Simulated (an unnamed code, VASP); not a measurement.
**Ba2LiB6Os in VASP and in the unnamed code**

```
CELL_PARAMETERS angstrom
0.00000 3.98073 3.98073
3.98073 0.00000 3.98073
3.98073 3.98073 0.00000
ATOMIC_POSITIONS crystal
Li 0.50000 0.50000 0.50000
Ba 0.25000 0.25000 0.25000
Ba 0.75000 0.75000 0.75000
Os 0.00000 0.00000 0.00000
B 0.76700 0.23300 0.23300
B 0.23300 0.76700 0.23300
B 0.23300 0.76700 0.76700
B 0.76700 0.23300 0.76700
B 0.23300 0.23300 0.76700
B 0.76700 0.76700 0.23300
```

Alike in both runs: task single point; functional r2SCAN; k mesh 4 × 4 × 4; occupations gaussian, width 0.1688 eV; no spin polarisation.

|  | VASP | unnamed code |
| --- | --- | --- |
| version | VASP 6.6.1 | unnamed code |
| potentials or method | VASP PAW PBE potentials, release 64 (Li_sv, Ba_sv, Os_sv_GW, B) | PAW plane waves |
| plane-wave cutoff (eV) | 970 | 500 |
| valence electrons in the cell | 57 | 57 |

The unnamed code gave:

| Item | Value |
| --- | --- |
| gap on the k mesh at the Fermi level (eV) | none |
| rms of the force components (eV/Å) | 2.257 |

Question: Which values does VASP return?

Answer: gap on the k mesh at the Fermi level (eV): none; rms of the force components (eV/Å): 2.259.

VASP's potentials were made for PBE, not for r2SCAN. Atom by atom the forces differ by 0.003 eV/Å (rms over components). A gap of «none» marks a metal or a gap that the smearing closes. The functional is the same, so the differences come from potentials, cutoffs and numerics.

Spin-orbit coupling is off throughout.
